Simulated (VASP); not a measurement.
Wanted: the native input for a VASP 6.6.1 run.

* Task: single point
* Functional: PBE
* Potentials or basis: VASP PAW PBE potentials, release 64 (B, C)
* Cutoff: 600 eV
* k mesh: 5 × 5 × 5
* Occupations: gaussian, width 0.2 eV
* Spin: no spin polarisation
* Dipole correction: no
* Further INCAR settings: ALGO = Normal; EDIFF = 1e-06; NBANDS = 20

The structure of B5C2 lies in POSCAR:

```
B5C2
1.0
    0.0000000000      2.8275831627      2.8869235937
    3.1736296293      0.0000000000      2.8869235937
    3.1736296293      2.8275831627      0.0000000000
B C
5 2
Direct
    0.2500000000      0.2500000000      0.2500000000
    0.3485721699      0.3485721699      0.6514278301
    0.6514278301      0.6514278301      0.3485721699
    0.5399254571      0.5399254571     -0.0399254571
   -0.0399254571     -0.0399254571      0.5399254571
    0.9181209850      0.5818790150      0.5818790150
    0.5818790150      0.9181209850      0.9181209850
```

The cell was generated, and may not be a known phase.

The input as run:

INCAR

```
PREC     = Accurate       # precision mode
ENCUT    = 600            # plane-wave cutoff, eV
EDIFF    = 1E-6           # SCF threshold, eV
ISMEAR   = 0              # smearing method
SIGMA    = 0.2            # smearing width, eV
LREAL    = F              # projectors in reciprocal space
LASPH    = T              # aspherical terms in the spheres
NELM     = 120            # most SCF steps
ALGO     = Normal         # electronic algorithm
ISIF     = 2              # what is computed and relaxed
LWAVE    = F              # write WAVECAR
LCHARG   = F              # write CHGCAR
GGA      = PE             # functional
NBANDS   = 20             # bands
GGA_COMPAT= F
```

KPOINTS

```
regular mesh
0
Gamma
  5 5 5
```

Potentials or basis: VASP PAW PBE potentials, release 64 (B, C).

Launch:

```console
$ cat potpaw_PBE.64/B/POTCAR potpaw_PBE.64/C/POTCAR > POTCAR
$ mpirun -np 1 vasp_std > vasp.out
```

Results of the run:

```json
{
 "Pressure": "0.1 GPa",
 "Largest force": "0.063 eV/Å",
 "Band gap on the k mesh": "zero (an odd number of electrons rules out a gap without spin polarisation)"
}
```

Caveat: the k points lie up to 0.37 Å⁻¹ apart, too coarse for converged energies and pressures of a metal; an odd number of electrons without spin polarisation forces a metal; a magnetic or distorted state may lie lower.

Wall time 30 s on 1 thread of Intel Xeon 8481C (shared host), peak memory 0.19 GiB.
